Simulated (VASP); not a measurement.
# Au (Fm-3m) in VASP: relaxation of volume and atoms at fixed shape with r2SCAN

Aim: the relaxation of volume and atoms at fixed shape of Au with r2SCAN.

Everything below comes from runs of VASP 6.6.1. Logs are shortened: lines on timing, memory, paths and dates and some standing lists are left out, and cuts for length are marked.

## 1. The cell of the first run

It takes space group Fm-3m (No. 225, cubic). Conventional cell: a = 4.070 Å, b = 4.070 Å, c = 4.070 Å, α = 90.00°, β = 90.00°, γ = 90.00°. Within 3.8 Å of Au (site symmetry m-3m) lie 12 Au at 2.88 Å.

## 2. Relaxation of volume and atoms at fixed shape, r2SCAN

POSCAR reads:

```
Au
1.0
    0.0000000000      2.0350000000      2.0350000000
    2.0350000000      0.0000000000      2.0350000000
    2.0350000000      2.0350000000      0.0000000000
Au
1
Direct
    0.0000000000      0.0000000000      0.0000000000
```

INCAR.step1 reads:

```
SYSTEM = Au
PREC     = Accurate       ! precision mode
ENCUT    = 550            ! plane-wave cutoff, eV
ISMEAR   = 1              ! smearing method
SIGMA    = 0.1            ! smearing width, eV
LREAL    = .False.        ! projectors in reciprocal space
LASPH    = .True.         ! aspherical terms in the spheres
NELM     = 120            ! most SCF steps
GGA      = PE             ! functional
ALGO     = Normal         ! electronic algorithm
EDIFF    = 1E-5           ! SCF threshold, eV
LWAVE    = .True.         ! write WAVECAR
LCHARG   = .False.        ! write CHGCAR
GGA_COMPAT= .False.      
IBRION   = 2              ! ionic algorithm
ISIF     = 3              ! what is computed and relaxed
EDIFFG   = -0.005         ! ionic threshold
NELMIN   = 4            
NSW      = 100            ! ionic steps
```

INCAR.step2 reads:

```
SYSTEM = Au
PREC     = Accurate       ! precision mode
ENCUT    = 550            ! plane-wave cutoff, eV
EDIFF    = 1E-7           ! SCF threshold, eV
ISMEAR   = 1              ! smearing method
SIGMA    = 0.1            ! smearing width, eV
LREAL    = .False.        ! projectors in reciprocal space
LASPH    = .True.         ! aspherical terms in the spheres
NELM     = 120            ! most SCF steps
ALGO     = Normal         ! electronic algorithm
ISIF     = 8              ! what is computed and relaxed
LWAVE    = .False.        ! write WAVECAR
LCHARG   = .False.        ! write CHGCAR
METAGGA  = R2SCAN         ! meta-GGA
LMIXTAU  = .True.       
IBRION   = 2              ! ionic algorithm
NSW      = 80             ! ionic steps
EDIFFG   = -0.02          ! ionic threshold
ISTART   = 1            
GGA_COMPAT= .False.      
NELMIN   = 4
```

KPOINTS reads:

```
Automatic mesh
0
Gamma
  10 10 10
  0 0 0
```

Potentials or basis: VASP PAW PBE potentials, release 64 (Au).

Run with:

```bash
$ cat potpaw_PBE.64/Au/POTCAR > POTCAR
$ cp INCAR.step1 INCAR
$ mpirun -np 1 vasp_std > vasp.out
$ cp INCAR.step2 INCAR
$ mpirun -np 1 vasp_std > vasp.out
```

OUTCAR:

```text
SYSTEM = Au
   PREC = Accurate
   ENCUT = 550
   EDIFF = 1E-7
   ISMEAR = 1
   LREAL = .False.
   LASPH = .True.
   NELM = 120
   ISIF = 8
   METAGGA = R2SCAN
   IBRION = 2
   NSW = 80
   EDIFFG = -0.02
   ISTART = 1
   NELMIN = 4

 ion  position               nearest neighbor table
   1  0.000  0.000  0.000-

  LATTYP: Found a face centered cubic cell.
 ALAT       =     4.0700000000

  Lattice vectors:

 A1 = (   0.0000000000,   2.0350000000,   2.0350000000)
 A2 = (   2.0350000000,   0.0000000000,   2.0350000000)
 A3 = (   2.0350000000,   2.0350000000,   0.0000000000)

Analysis of symmetry for initial positions (statically):
=====================================================================
 Subroutine PRICEL returns:
 Original cell was already a primitive cell.

 Routine SETGRP: Setting up the symmetry group for a
 face centered cubic supercell.

 Subroutine GETGRP returns: Found 48 space group operations
 (whereof 48 operations were pure point group operations)
 out of a pool of 48 trial point group operations.

The static configuration has the point symmetry O_h .

Analysis of symmetry for dynamics (positions and initial velocities):
=====================================================================
 Subroutine PRICEL returns:
 Original cell was already a primitive cell.

 Routine SETGRP: Setting up the symmetry group for a
 face centered cubic supercell.

 Subroutine GETGRP returns: Found 48 space group operations
 (whereof 48 operations were pure point group operations)
 out of a pool of 48 trial point group operations.

The dynamic configuration has the point symmetry O_h .

 Subroutine INISYM returns: Found 48 space group operations
 (whereof 48 operations are pure point group operations),
 and found     1 'primitive' translations

----------------------------------------------------------------------------------------

                                     Primitive cell

  volume of cell :      16.8548

  direct lattice vectors                    reciprocal lattice vectors
     0.000000000  2.035000000  2.035000000    -0.245700246  0.245700246  0.245700246
     2.035000000  0.000000000  2.035000000     0.245700246 -0.245700246  0.245700246
     2.035000000  2.035000000  0.000000000     0.245700246  0.245700246 -0.245700246

  length of vectors
     2.877924599  2.877924599  2.877924599     0.425565309  0.425565309  0.425565309

  position of ions in fractional coordinates (direct lattice)
     0.000000000  0.000000000  0.000000000

  ion indices of the primitive-cell ions
   primitive index   ion index
                 1           1

----------------------------------------------------------------------------------------

 KPOINTS: Automatic mesh

Automatic generation of k-mesh.
 Grid dimensions read from file:
 generate k-points for:   10   10   10

 Generating k-lattice:

  Cartesian coordinates                     Fractional coordinates (reciprocal lattice)
    -0.024570025  0.024570025  0.024570025     0.100000000  0.000000000  0.000000000
     0.024570025 -0.024570025  0.024570025     0.000000000  0.100000000  0.000000000
     0.024570025  0.024570025 -0.024570025     0.000000000  0.000000000  0.100000000

  Length of vectors
     0.042556531  0.042556531  0.042556531

  Shift w.r.t. Gamma in fractional coordinates (k-lattice)
     0.000000000  0.000000000  0.000000000

 Subroutine IBZKPT returns following result:
 ===========================================

 Found     47 irreducible k-points:

 Following reciprocal coordinates:
            Coordinates               Weight
  0.000000  0.000000  0.000000      1.000000
  0.100000  0.000000  0.000000      8.000000
  0.200000  0.000000  0.000000      8.000000
  0.300000  0.000000  0.000000      8.000000
  0.400000  0.000000  0.000000      8.000000
  0.500000  0.000000  0.000000      4.000000
[... 16 lines left out ...]
  0.300000  0.300000  0.000000      6.000000
  0.400000  0.300000  0.000000     24.000000
 [... further k-points ...]
   k-points           NKPTS =     47   k-points in BZ     NKDIM =     47   number of bands    NBANDS=      9
   number of dos      NEDOS =    301   number of ions     NIONS =      1
   total plane-waves  NPLWV =  13824
   dimension x,y,z NGX =    24 NGY =   24 NGZ =   24
   dimension x,y,z NGXF=    48 NGYF=   48 NGZF=   48
   ions per type =               1
   NGX,Y,Z   is equivalent  to a cutoff of  13.86, 13.86, 13.86 a.u.
   NGXF,Y,Z  is equivalent  to a cutoff of  27.73, 27.73, 27.73 a.u.
 SYSTEM =  Au
   PREC   = accura    normal or accurate (medium, high low for compatibility)
   ISTART =      1    job   : 0-new  1-cont  2-samecut
   ICHARG =      0    charge: 1-file 2-atom 10-const
   ISPIN  =      1    spin polarized calculation?
   LNONCOLLINEAR =      F non collinear calculations
   LSORBIT =      F    spin-orbit coupling
   LASPH  =      T    aspherical Exc in radial PAW
   ENCUT  =  550.0 eV  40.42 Ry    6.36 a.u.   5.50  5.50  5.50*2*pi/ulx,y,z
   NELM   =    120;   NELMIN=  4; NELMDL=  0     # of ELM steps
   EDIFF  = 0.1E-06   stopping-criterion for ELM
   LREAL  =      F    real-space projection
   EDIFFG = -.2E-01   stopping-criterion for IOM
   NSW    =     80    number of steps for IOM
   IBRION =      2    ionic relax: 0-MD 1-quasi-New 2-CG
   NFREE  =      1    steps in history (QN), initial steepest desc. (CG)
   ISIF   =      8    stress and relaxation
   ISYM   =      2    0-nonsym 1-usesym 2-fastsym
   POTIM  = 0.5000    time-step for ionic-motion
   TEBEG  =    0.0;   TEEND  =   0.0 temperature during run
   PSTRESS=    0.0 pullay stress
   NELECT =      11.0000    total number of electrons
   NUPDOWN=      -1.0000    fix difference up-down
   EMIN   =  10.00;   EMAX   =-10.00  energy-range for DOS
   EFERMI =   0.00;   METHOD = LEGACY
   ISMEAR =     1;   SIGMA  =   0.10  broadening in eV -4-tet -1-fermi 0-gaus
   EFERMI_NEDOS =   21; number of points for ismear=-14 and -15
   IALGO  =     38    algorithm
   IMIX   =      4    mixing-type and parameters
     AMIX     =   0.40;   BMIX     =  1.00
     AMIX_MAG =   1.60;   BMIX_MAG =  1.00
  volume/ion in A,a.u.               =      16.85       113.74
  Fermi-wavevector in a.u.,A,eV,Ry     =   1.420032  2.683470 27.436005  2.016489
  Thomas-Fermi vector in A             =   2.540990
   LORBIT       =      0    0 simple, 1 ext, 2 COOP (PROOUT), +10 PAW based schemes
   METAGGA = R2SCAN    functional components
   LHFCALC =     F    Hartree Fock is set to
   AEXX    =    0.0000 exact exchange contribution
   IVDW    =     0    specifies the selected vdW correction
   LEPSILON=     F    determine dielectric tensor
   LRPA    =     F    only Hartree local field effects (RPA)
 conjugate gradient relaxation of ions
 non-spin polarized calculation
 Methfessel and Paxton  Order N= 1 SIGMA  =   0.10
  energy-cutoff  :      550.00
  volume of cell :       16.85
 maximum number of plane-waves:       531
 NGX is ok and might be reduce to    24

--------------------------------------- Ionic step        1  -------------------------------------------

 number of electron      10.9999999 magnetization

 Free energy of the ion-electron system (eV)
  ---------------------------------------------------
  ext. energy  EPLUGINS =         0.00000000
  ---------------------------------------------------
  free energy    TOTEN  =       -50.55651204 eV

  energy without entropy =      -50.55625360  energy(sigma->0) =      -50.55642590

------------------------ aborting loop because EDIFF is reached ----------------------------------------

  FORCE on cell =-STRESS in cart. coord.  units (eV):
  Direction    XX          YY          ZZ          XY          YZ          ZX
  --------------------------------------------------------------------------------------
  -------------------------------------------------------------------------------------
  Total        0.8380266      0.8380266      0.8380266      0.0000000      0.0000000     -0.0000000
  in kB       79.6608896     79.6608896     79.6608896      0.0000000      0.0000000     -0.0000000
  external PRESSURE =      79.6608896 kB  Pullay stress =       0.0000000 kB
[... 55 lines left out ...]
  energy  without entropy=      -50.5325282058  energy(sigma->0) =      -50.53257438

--------------------------------------- Ionic step        3  -------------------------------------------

 number of electron      11.0000002 magnetization

 Free energy of the ion-electron system (eV)
  ---------------------------------------------------
  ext. energy  EPLUGINS =         0.00000000
  ---------------------------------------------------
  free energy    TOTEN  =       -50.57489541 eV

  energy without entropy =      -50.57467553  energy(sigma->0) =      -50.57482211

 E-fermi :   8.7596     XC(G=0): -13.3773

 val. band max:        8.5721248489   @ k =   0.5000   0.2000   0.1000
 cond. band min:       8.8079705612   @ k =   0.5000   0.3000   0.1000
 fundamental gap:      0.2358457122
 Fermi energy:         8.7596011746

 k-point     1 :       0.0000    0.0000    0.0000
  band No.  band energies     occupation
      1      -0.9534      2.00000
      2       4.0023      2.00000
      3       4.0023      2.00000
      4       4.0023      2.00000
      5       5.4433      2.00000
      6       5.4433      2.00000
      7      24.1221      0.00000
      8      27.9934      0.00000
      9      27.9934      0.00000
[... 265 lines left out ...]
 k-point    24 :       0.4000    0.3000    0.0000
  band No.  band energies     occupation
      1       2.1289      2.00000
      2       2.5032      2.00000
      3       5.1570      2.00000
      4       5.7525      2.00000
      5       6.5450      2.00000
      6       7.3044      2.00000
      7      18.7793      0.00000
      8      21.1549      0.00000
      9      21.4713      0.00000

 [... further k-points ...]

------------------------ aborting loop because EDIFF is reached ----------------------------------------

  FORCE on cell =-STRESS in cart. coord.  units (eV):
  Direction    XX          YY          ZZ          XY          YZ          ZX
  --------------------------------------------------------------------------------------
  -------------------------------------------------------------------------------------
  Total       -0.0151417     -0.0151417     -0.0151417      0.0000000      0.0000000      0.0000000
  in kB       -1.3746308     -1.3746308     -1.3746308      0.0000000      0.0000000      0.0000000
  external PRESSURE =      -1.3746308 kB  Pullay stress =       0.0000000 kB
[... 16 lines left out ...]
  FREE ENERGIE OF THE ION-ELECTRON SYSTEM (eV)
  ---------------------------------------------------
  free  energy   TOTEN  =       -50.5748954074 eV

  energy  without entropy=      -50.5746755288  energy(sigma->0) =      -50.57482211

 reached required accuracy - stopping structural energy minimisation
```

It took 81 s on 1 thread of Intel Xeon 8481C, shared host; peak memory 0.16 GiB.

Results:

- Free energy: -50.5749 eV
- Relaxed volume: 17.65 Å³/atom
- Relaxed cell: a = 2.922 Å, b = 2.922 Å, c = 2.922 Å, α = 60.00°, β = 60.00°, γ = 60.00°
- Space group after relaxing (to 0.1 Å): Fm-3m (No. 225)
- Energy gained by relaxing: 18.4 meV/atom
- Ionic steps: 3
- Pressure after relaxing: -0.1 GPa
- Band gap on the k mesh: zero (an odd number of electrons rules out a gap without spin polarisation)

The path:
| step | energy change (eV) | largest force (eV/Å) | pressure (GPa) | volume (Å³) |
| --- | --- | --- | --- | --- |
| 1 | 0.0000 | 0.0000 | 7.97 | 16.85 |
| 2 | 0.0239 | 0.0000 | -9.19 | 18.98 |
| 3 | -0.0184 | 0.0000 | -0.14 | 17.65 |

Final structure:
```cif
data_structure
_symmetry_space_group_name_H-M 'P 1'
_symmetry_Int_Tables_number 1
_cell_length_a 2.9224
_cell_length_b 2.9224
_cell_length_c 2.9224
_cell_angle_alpha 60.000
_cell_angle_beta 60.000
_cell_angle_gamma 60.000
_cell_volume 17.65
loop_
_atom_site_label
_atom_site_type_symbol
_atom_site_fract_x
_atom_site_fract_y
_atom_site_fract_z
_atom_site_occupancy
Au1 Au 0.00000 0.00000 0.00000 1
```

Levels at points of the mesh, in eV from the Fermi level:
```
           k point  band 4  band 5  band 6  band 7  band 8  band 9
(0.00, 0.00, 0.00)   -4.76   -3.32   -3.32   15.36   19.23   19.23
(0.50, 0.00, 0.00)   -2.14   -2.14   -0.64    2.98   14.83   17.64
(0.50, 0.50, 0.00)   -1.82   -1.82    1.29    5.72   10.41   10.41
```

Caveat: the PAW data sets were made with another functional, which shifts forces and pressure a little; spin-orbit coupling is left out, which moves the levels of the heavy elements. Zero-point motion and thermal expansion aren't in these numbers.

The gap in the log of VASP goes by the Fermi energy; the results here count the filled bands.